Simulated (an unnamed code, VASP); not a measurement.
Ti3Si2 in VASP and in the unnamed code

```
CELL_PARAMETERS angstrom
4.30899 0.00000 0.00000
-2.15449 3.73169 0.00000
0.00000 0.00000 5.43590
ATOMIC_POSITIONS crystal
Ti 0.00000 0.00000 0.75958
Ti 0.00000 0.00000 0.24042
Ti 0.66667 0.33333 0.00000
Si 0.66667 0.33333 0.50000
Si 0.33333 0.66667 0.00000
```

Change from the starting cell: species swapped into the Fe3Ge2 type (P-6m2, No. 187).

Alike in both runs: functional PBE; k mesh 6 × 6 × 4; occupations gaussian, width 0.1 eV; no spin polarisation.

The unnamed code relaxed the structure, and its values are those at the end. VASP's run is a single point on that final structure, the one shown.

```csv
,VASP,unnamed code
version,VASP 6.6.1,unnamed code
potentials or method,"VASP PAW PBE potentials, release 64 (Ti_sv, Si)","scalar-relativistic, plane waves, PAW"
plane-wave cutoff (eV),520,420
valence electrons in the cell,44,44
```

|  | VASP | unnamed code | unnamed code less VASP |
| --- | --- | --- | --- |
| gap on the k mesh at the Fermi level (eV) | none | none | - |
| pressure (GPa) | -0.1 | 0.0 | +0.09 |

A gap of «none» marks a metal or a gap that the smearing closes.

How long it took:

- unnamed code: 64 s of wall time on 1 thread of an Intel Xeon at 2.5 GHz (Skylake/Cascade Lake), started by `dft run input.yaml --threads 1 --pin off --max-ram 2560MiB --backend cpu --events-out ev --progress --plain --runs-dir out`.

Each run was timed once on a shared host, so it is rough. The unnamed code's time covers its whole relaxation, of 8 steps. The unnamed code was a development build. These times show the scale of the cost.
